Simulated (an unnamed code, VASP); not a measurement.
# Nb3C2: VASP beside the unnamed code

Contents of INCAR:

```
PREC = Accurate
ENCUT = 520
EDIFF = 1E-7
ISMEAR = 0
SIGMA = 0.1
LREAL = False
LASPH = True
NELM = 60
ALGO = Normal
ISIF = 2
LWAVE = False
LCHARG = True
GGA = PE
LELF = True
LVHAR = True
NBANDS = 32
```

File KPOINTS:

```
Automatic mesh
0
Gamma
  4 4 4
```

File POSCAR:

```
Nb3C2
1.0
    4.3254565300      0.0000000000      0.0000000000
    0.0000000000      4.3254565300      0.0000000000
    0.0000000000      0.0000000000      4.3254565300
Nb C
3 2
Direct
    0.5000000000      0.0000000000      0.0000000000
    0.0000000000      0.5000000000      0.0000000000
    0.0000000000      0.0000000000      0.5000000000
    0.0000000000      0.0000000000      0.0000000000
    0.5000000000      0.5000000000      0.5000000000
```

Input for the unnamed code:

```yaml
crystal:
  lattice:
    - [4.32545653, 0.0, 0.0]
    - [0.0, 4.32545653, 0.0]
    - [0.0, 0.0, 4.32545653]
  atoms:
    - { symbol: Nb, position: [0.5, 0.0, 0.0] }
    - { symbol: Nb, position: [0.0, 0.5, 0.0] }
    - { symbol: Nb, position: [0.0, 0.0, 0.5] }
    - { symbol: C, position: [0.0, 0.0, 0.0] }
    - { symbol: C, position: [0.5, 0.5, 0.5] }
basis:
  ecutwfc: 420
kpoints:
  mp_grid: { grid: [4, 4, 4] }
hamiltonian:
  xc: pbe
scf:
  occupations: { method: gaussian, width: 0.1 }
  lower_state_search: "off"
output:
  forces: true
  stress: true
  eigenvalues: true
```

Alike in both runs: task single point; functional PBE; k mesh 4 × 4 × 4; occupations gaussian, width 0.1 eV; no spin polarisation.

```csv
,VASP,unnamed code
version,VASP 6.6.1,unnamed code
potentials or method,"VASP PAW PBE potentials, release 64 (Nb_sv, C)","scalar-relativistic, plane waves, PAW"
plane-wave cutoff (eV),520,420
valence electrons in the cell,47,47
```

The unnamed code gave:

| Item | Value |
| --- | --- |
| gap on the k mesh at the Fermi level (eV) | none |
| pressure (GPa) | -15.3 |

**Question.** Estimate VASP's values.

**Answer.** gap on the k mesh at the Fermi level (eV): none; pressure (GPa): -15.5.

A gap of «none» marks a metal or a gap that the smearing closes.

The k mesh is coarse, so the values compare programs but aren't converged.

Run times:

- unnamed code: 1.7 s of wall time on 1 thread of an Intel Xeon Platinum 8488C (Sapphire Rapids), started by `dft run input.yaml --threads 1 --pin off --max-ram 2560MiB --backend cpu --events-out ev --progress --plain --runs-dir out`.

Each time is that of a single run on a host shared with other jobs, which can slow it. A run may also have computed things that aren't shown. The unnamed code was a development build.
